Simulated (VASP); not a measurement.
# Ni in VASP: single point with PBE+U

Aim: the single point of Ni with PBE+U.

All numbers are computed with VASP 6.6.1; they aren't measurements. Logs are shortened: lines on timing, memory, paths and dates and some standing lists are left out, and cuts for length are marked.

## (1) The cell of the first run

The cell holds a slab with vacuum, 4 atoms: a = 2.489 Å, b = 2.489 Å, c = 19.097 Å, α = 90.00°, β = 90.00°, γ = 120.00°.

## (2) Single point, PBE+U

Contents of INCAR:

```
PREC = Accurate
ENCUT = 600
EDIFF = 1E-6
ISMEAR = -1
SIGMA = 0.1
LREAL = False
LASPH = True
NELM = 200
ALGO = Normal
ISIF = 2
LWAVE = False
LCHARG = False
LMAXMIX = 4
LDAU = True
LDAUTYPE = 2
LDAUL = 2
LDAUU = 3
LDAUJ = 0
LDAUPRINT = 1
GGA = PE
NBANDS = 28
GGA_COMPAT = False
```

Contents of KPOINTS:

```
regular mesh
0
Gamma
  8 8 1
```

Contents of POSCAR:

```
Ni
1.0
    2.4890160000      0.0000000000      0.0000000000
   -1.2445080000      2.1555510000      0.0000000000
    0.0000000000      0.0000000000     19.0968190000
Ni
4
Direct
    0.0000000000      0.0000000000      0.3403710000
    0.3333330000      0.6666670000      0.4467900000
    0.6666670000      0.3333330000      0.5532100000
    0.0000000000      0.0000000000      0.6596290000
```

Potentials or basis: VASP PAW PBE potentials, release 64 (Ni).

Run with:

```
$ cat potpaw_PBE.64/Ni/POTCAR > POTCAR
$ mpirun -np 1 vasp_std > vasp.out
```

OUTCAR:

```text
PREC = Accurate
   ENCUT = 600
   EDIFF = 1E-6
   ISMEAR = -1
   LREAL = False
   LASPH = True
   NELM = 200
   ISIF = 2
   GGA = PE

 ion  position               nearest neighbor table
   1  0.000  0.000  0.340-   2 2.49   2 2.49   2 2.49
   2  0.333  0.667  0.447-   1 2.49   1 2.49   1 2.49   3 2.49   3 2.49   3 2.49
   3  0.667  0.333  0.553-   4 2.49   4 2.49   4 2.49   2 2.49   2 2.49   2 2.49
   4  0.000  0.000  0.660-   3 2.49   3 2.49   3 2.49

  LATTYP: Found a hexagonal cell.
 ALAT       =     2.4890160000
 C/A-ratio  =     7.6724372202

  Lattice vectors:

 A1 = (   2.4890160000,   0.0000000000,   0.0000000000)
 A2 = (  -1.2445080000,   2.1555510000,   0.0000000000)
 A3 = (   0.0000000000,   0.0000000000,  19.0968190000)

Analysis of symmetry for initial positions (statically):
=====================================================================
 Subroutine PRICEL returns:
 Original cell was already a primitive cell.

 Routine SETGRP: Setting up the symmetry group for a
 hexagonal supercell.

 Subroutine GETGRP returns: Found 12 space group operations
 (whereof 12 operations were pure point group operations)
 out of a pool of 24 trial point group operations.

The static configuration has the point symmetry D_3d.

Analysis of symmetry for dynamics (positions and initial velocities):
=====================================================================
 Subroutine PRICEL returns:
 Original cell was already a primitive cell.

 Routine SETGRP: Setting up the symmetry group for a
 hexagonal supercell.

 Subroutine GETGRP returns: Found 12 space group operations
 (whereof 12 operations were pure point group operations)
 out of a pool of 24 trial point group operations.

The dynamic configuration has the point symmetry D_3d.

 Subroutine INISYM returns: Found 12 space group operations
 (whereof 12 operations are pure point group operations),
 and found     1 'primitive' translations

----------------------------------------------------------------------------------------

                                     Primitive cell

  volume of cell :     102.4583

  direct lattice vectors                    reciprocal lattice vectors
     2.489016000  0.000000000  0.000000000     0.401765196  0.231959253  0.000000000
    -1.244508000  2.155551000  0.000000000     0.000000000  0.463918506  0.000000000
     0.000000000  0.000000000 19.096819000     0.000000000  0.000000000  0.052364742

  length of vectors
     2.489016000  2.489015925 19.096819000     0.463918492  0.463918506  0.052364742

  position of ions in fractional coordinates (direct lattice)
     0.000000000  0.000000000  0.340371000
     0.333333000  0.666667000  0.446790000
     0.666667000  0.333333000  0.553210000
     0.000000000  0.000000000  0.659629000

  ion indices of the primitive-cell ions
   primitive index   ion index
                 1           1
                 2           2
                 3           3
                 4           4

----------------------------------------------------------------------------------------

 KPOINTS: regular mesh

Automatic generation of k-mesh.
 Grid dimensions read from file:
 generate k-points for:    8    8    1

 Generating k-lattice:

  Cartesian coordinates                     Fractional coordinates (reciprocal lattice)
     0.050220649  0.028994907  0.000000000     0.125000000  0.000000000  0.000000000
     0.000000000  0.057989813  0.000000000     0.000000000  0.125000000  0.000000000
     0.000000000  0.000000000  0.052364742     0.000000000  0.000000000  1.000000000

  Length of vectors
     0.057989812  0.057989813  0.052364742

  Shift w.r.t. Gamma in fractional coordinates (k-lattice)
     0.000000000  0.000000000  0.000000000

 Subroutine IBZKPT returns following result:
 ===========================================

 Found     10 irreducible k-points:

 Following reciprocal coordinates:
            Coordinates               Weight
  0.000000  0.000000  0.000000      1.000000
  0.125000  0.000000  0.000000      6.000000
  0.250000  0.000000  0.000000      6.000000
  0.375000  0.000000  0.000000      6.000000
  0.500000  0.000000  0.000000      3.000000
  0.125000  0.125000  0.000000      6.000000
  0.250000  0.125000  0.000000     12.000000
  0.375000  0.125000  0.000000     12.000000
  0.250000  0.250000  0.000000      6.000000
  0.375000  0.250000  0.000000      6.000000
   k-points           NKPTS =     10   k-points in BZ     NKDIM =     10   number of bands    NBANDS=     28
   number of dos      NEDOS =    301   number of ions     NIONS =      4
   total plane-waves  NPLWV =  64000
   dimension x,y,z NGX =    20 NGY =   20 NGZ =  160
   dimension x,y,z NGXF=    40 NGYF=   40 NGZF=  320
   ions per type =               4
   NGX,Y,Z   is equivalent  to a cutoff of  13.36, 13.36, 13.93 a.u.
   NGXF,Y,Z  is equivalent  to a cutoff of  26.72, 26.72, 27.86 a.u.
 SYSTEM =  unknown system
   PREC   = accura    normal or accurate (medium, high low for compatibility)
   ISTART =      0    job   : 0-new  1-cont  2-samecut
   ICHARG =      2    charge: 1-file 2-atom 10-const
   ISPIN  =      1    spin polarized calculation?
   LNONCOLLINEAR =      F non collinear calculations
   LSORBIT =      F    spin-orbit coupling
   LASPH  =      T    aspherical Exc in radial PAW
   ENCUT  =  600.0 eV  44.10 Ry    6.64 a.u.   4.97  4.97 38.14*2*pi/ulx,y,z
   NELM   =    200;   NELMIN=  2; NELMDL= -5     # of ELM steps
   EDIFF  = 0.1E-05   stopping-criterion for ELM
   LREAL  =      F    real-space projection
   EDIFFG = 0.1E-04   stopping-criterion for IOM
   NSW    =      0    number of steps for IOM
   IBRION =     -1    ionic relax: 0-MD 1-quasi-New 2-CG
   NFREE  =      0    steps in history (QN), initial steepest desc. (CG)
   ISIF   =      2    stress and relaxation
   ISYM   =      2    0-nonsym 1-usesym 2-fastsym
   POTIM  = 0.5000    time-step for ionic-motion
   TEBEG  =    0.0;   TEEND  =   0.0 temperature during run
   PSTRESS=    0.0 pullay stress
   NELECT =      40.0000    total number of electrons
   NUPDOWN=      -1.0000    fix difference up-down
   EMIN   =  10.00;   EMAX   =-10.00  energy-range for DOS
   EFERMI =   0.00;   METHOD = LEGACY
   ISMEAR =    -1;   SIGMA  =   0.10  broadening in eV -4-tet -1-fermi 0-gaus
   EFERMI_NEDOS =   21; number of points for ismear=-14 and -15
   IALGO  =     38    algorithm
   IMIX   =      4    mixing-type and parameters
     AMIX     =   0.40;   BMIX     =  1.00
     AMIX_MAG =   1.60;   BMIX_MAG =  1.00
  volume/ion in A,a.u.               =      25.61       172.86
  Fermi-wavevector in a.u.,A,eV,Ry     =   1.196499  2.261056 19.478248  1.431611
  Thomas-Fermi vector in A             =   2.332438
   LORBIT       =      0    0 simple, 1 ext, 2 COOP (PROOUT), +10 PAW based schemes
 LDA+U is selected, type is set to LDAUTYPE =  2
   angular momentum for each species LDAUL =     2
   U (eV)           for each species LDAUU =   3.0
   J (eV)           for each species LDAUJ =   0.0
   GGA     = PE    functional components
   LHFCALC =     F    Hartree Fock is set to
   AEXX    =    0.0000 exact exchange contribution
   IVDW    =     0    specifies the selected vdW correction
   LEPSILON=     F    determine dielectric tensor
   LRPA    =     F    only Hartree local field effects (RPA)
 non-spin polarized calculation
  energy-cutoff  :      600.00
  volume of cell :      102.46
 maximum number of plane-waves:      3455
 NGX is ok and might be reduce to    20

atom =   1  type =  1  l = 2

 onsite density matrix

spin component  1
[... 116 lines left out ...]
  o =  0.8052  v =  0.0000  0.2437 -0.0000 -0.0000 -0.9699  0.0000  0.0000  0.0000  0.0000  0.0000      0.0000  0.0000  0.0000  0.0000  0.0000  0.0000  0.0000  0.0000  0.0000  0.0000
  o =  0.8052  v =  0.0000  0.0000  0.0000  0.0000  0.0000  0.0000  0.2437 -0.0000 -0.0000 -0.9699      0.0000  0.0000  0.0000  0.0000  0.0000  0.0000  0.0000  0.0000  0.0000  0.0000
  o =  0.8052  v =  0.0000  0.0000  0.0000  0.0000  0.0000 -0.9699  0.0000  0.0000  0.2437 -0.0000      0.0000  0.0000  0.0000  0.0000  0.0000  0.0000  0.0000  0.0000  0.0000  0.0000
  o =  0.8052  v = -0.9699  0.0000  0.0000  0.2437 -0.0000  0.0000  0.0000  0.0000  0.0000  0.0000      0.0000  0.0000  0.0000  0.0000  0.0000  0.0000  0.0000  0.0000  0.0000  0.0000
  o =  0.8444  v =  0.0000  0.0000  1.0000 -0.0000 -0.0000  0.0000  0.0000  0.0000  0.0000  0.0000      0.0000  0.0000  0.0000  0.0000  0.0000  0.0000  0.0000  0.0000  0.0000  0.0000
  o =  0.8444  v =  0.0000  0.0000  0.0000  0.0000  0.0000  0.0000  0.0000  1.0000 -0.0000 -0.0000      0.0000  0.0000  0.0000  0.0000  0.0000  0.0000  0.0000  0.0000  0.0000  0.0000
  o =  0.8964  v =  0.0000  0.9699 -0.0000  0.0000  0.2437  0.0000  0.0000  0.0000  0.0000  0.0000      0.0000  0.0000  0.0000  0.0000  0.0000  0.0000  0.0000  0.0000  0.0000  0.0000
  o =  0.8964  v =  0.0000  0.0000  0.0000  0.0000  0.0000  0.0000  0.9699 -0.0000  0.0000  0.2437      0.0000  0.0000  0.0000  0.0000  0.0000  0.0000  0.0000  0.0000  0.0000  0.0000
  o =  0.8964  v = -0.2437  0.0000 -0.0000 -0.9699  0.0000  0.0000  0.0000  0.0000  0.0000  0.0000      0.0000  0.0000  0.0000  0.0000  0.0000  0.0000  0.0000  0.0000  0.0000  0.0000
  o =  0.8964  v =  0.0000  0.0000  0.0000  0.0000  0.0000 -0.2437  0.0000 -0.0000 -0.9699  0.0000      0.0000  0.0000  0.0000  0.0000  0.0000  0.0000  0.0000  0.0000  0.0000  0.0000

 number of electron      40.0000016 magnetization

 Free energy of the ion-electron system (eV)
  ---------------------------------------------------
  ext. energy  EPLUGINS =         0.00000000
  ---------------------------------------------------
  free energy    TOTEN  =       -12.58185967 eV

  energy without entropy =      -12.24166608  energy(sigma->0) =      -12.41176288

 E-fermi :   0.7992     XC(G=0):  -6.5677

 val. band max:        0.7828861775   @ k =   0.2500   0.2500   0.0000
 cond. band min:       0.8156691974   @ k =   0.3750   0.0000   0.0000
 fundamental gap:      0.0327830199
 Fermi energy:         0.7991730336

 k-point     1 :       0.0000    0.0000    0.0000
  band No.  band energies     occupation
      1      -6.9369      2.00000
      2      -5.6375      2.00000
      3      -4.1229      2.00000
      4      -3.5026      2.00000
      5      -1.1346      2.00000
      6      -1.1319      2.00000
[... 299 lines left out ...]
     27       9.4449      0.00000
     28       9.8003      0.00000

------------------------ aborting loop because EDIFF is reached ----------------------------------------

  FORCE on cell =-STRESS in cart. coord.  units (eV):
  Direction    XX          YY          ZZ          XY          YZ          ZX
  --------------------------------------------------------------------------------------
  -------------------------------------------------------------------------------------
  Total       -3.5759521     -3.5759518     -2.1002350      0.0000000      0.0000000      0.0000000
  in kB      -55.9184662    -55.9184617    -32.8421395      0.0000000      0.0000000      0.0000000
  external PRESSURE =     -48.2263558 kB  Pullay stress =       0.0000000 kB

 VOLUME and BASIS-vectors are now :
 -----------------------------------------------------------------------------
  energy-cutoff  :      600.00
  volume of cell :      102.46
      direct lattice vectors                 reciprocal lattice vectors
     2.489016000  0.000000000  0.000000000     0.401765196  0.231959253  0.000000000
    -1.244508000  2.155551000  0.000000000     0.000000000  0.463918506  0.000000000
     0.000000000  0.000000000 19.096819000     0.000000000  0.000000000  0.052364742

 POSITION                                       TOTAL-FORCE (eV/Angst)
 -----------------------------------------------------------------------------------
      0.00000      0.00000      6.50000        -0.000000      0.000000      0.338989
     -0.00000      1.43703      8.53227        -0.000000     -0.000000     -0.000976
      1.24451      0.71852     10.56455         0.000000      0.000000      0.000976
      0.00000      0.00000     12.59682         0.000000     -0.000000     -0.338989
 -----------------------------------------------------------------------------------
    total drift:                                0.000000     -0.000000      0.000000

  FREE ENERGIE OF THE ION-ELECTRON SYSTEM (eV)
  ---------------------------------------------------
  free  energy   TOTEN  =       -12.5818596716 eV

  energy  without entropy=      -12.2416660796  energy(sigma->0) =      -12.41176288
```

Wall time 96 s (1 thread of Intel Xeon 8481C, shared host); peak memory 0.24 GiB.

Results:

```yaml
Free_energy: -12.5819 eV
Largest_force: 0.339 eV/Å
Band_gap_on_the_k_mesh: zero (bands 20 and 21 overlap by 0.70 eV)
```

Forces on the atoms (eV/Å):
```
Ni   0.000  0.000  0.339
Ni   0.000  0.000 -0.001
Ni   0.000  0.000  0.001
Ni   0.000  0.000 -0.339
```

Levels at points of the mesh, in eV from the Fermi level:
```csv
k point,band 17,band 18,band 19,band 20,band 21,band 22,band 23,band 24
"(0.00, 0.00, 0.00)",-0.93,-0.74,-0.74,-0.35,-0.35,-0.13,-0.13,-0.11
"(0.50, 0.00, 0.00)",-0.05,0.04,0.17,0.20,1.35,2.52,3.19,3.35
```

Eigenvalues of the final occupation matrices:
| site | spin | trace | eigenvalues |
| --- | --- | --- | --- |
| site 1 d | 1 | 4.25 | 0.81 0.81 0.84 0.90 0.90 |
| site 1 d | 2 | 4.25 | 0.81 0.81 0.84 0.90 0.90 |
| site 2 d | 1 | 4.25 | 0.81 0.82 0.82 0.89 0.89 |
| site 2 d | 2 | 4.25 | 0.81 0.82 0.82 0.89 0.89 |
| site 3 d | 1 | 4.25 | 0.81 0.82 0.82 0.89 0.89 |
| site 3 d | 2 | 4.25 | 0.81 0.82 0.82 0.89 0.89 |
| site 4 d | 1 | 4.25 | 0.81 0.81 0.84 0.90 0.90 |
| site 4 d | 2 | 4.25 | 0.81 0.81 0.84 0.90 0.90 |

Caveat: the k points lie up to 0.36 Å⁻¹ apart, too coarse for converged energies and pressures of a metal; there is no dipole correction, which matters where the two faces differ; the run has no spin polarisation; U without spin polarisation on a metal has little footing; the U is typed as a test and isn't derived for this compound. Spin polarisation is off, so any magnetic state and its effect on volume and gap are missing.

The gap in the log of VASP goes by the Fermi energy; the results here count the filled bands.